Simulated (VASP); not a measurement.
Set up this calculation in VASP 6.6.1, as the native input.

```
Task                   : single point
Functional             : PBE
Potentials or basis    : VASP PAW PBE potentials, release 64 (Nd)
Cutoff                 : 520 eV
k mesh                 : 1 × 1 × 1
Occupations            : fermi-dirac, width 0.1 eV
Spin                   : no spin polarisation
Dipole correction      : no
Further INCAR settings : ALGO = Normal; EDIFF = 1e-06; NBANDS = 13
```

The structure of Nd lies in POSCAR:

```
Nd
1.0
    9.1300000000      0.0000000000      0.0000000000
    0.0000000000      9.1300000000      0.0000000000
    0.0000000000      0.0000000000      9.1300000000
Nd
1
Direct
    0.5100000000      0.5200000000      0.4900000000
```

One way to write it, as run:

INCAR

```
SYSTEM = Nd
PREC = Accurate
ENCUT = 520
EDIFF = 1E-6
ISMEAR = -1
SIGMA = 0.1
LREAL = .FALSE.
LASPH = .TRUE.
NELM = 200
ALGO = Normal
ISIF = 2
LWAVE = .FALSE.
LCHARG = .FALSE.
GGA = PE
NBANDS = 13
GGA_COMPAT = .FALSE.
LMAXMIX = 6
```

KPOINTS

```
Automatic mesh
0
G
  1 1 1
  0 0 0
```

Potentials or basis: VASP PAW PBE potentials, release 64 (Nd).

The run is started by

```console
$ cat potpaw_PBE.64/Nd/POTCAR > POTCAR
$ mpirun -np 1 vasp_gam > vasp.out
```

It gave:

```json
{
  "Gap between the frontier levels": "zero (filled and empty bands touch)"
}
```

Caveat: spin-orbit coupling is left out, which moves the levels of the heavy elements; semilocal functionals describe open f shells poorly, which spoils levels, moments and volumes.

Wall time 3.2 min on 1 thread of Intel(R) Xeon(R) Platinum 8259CL CPU @ 2.50GHz (Skylake/Cascade Lake), with other jobs on the host, peak memory 0.68 GiB.
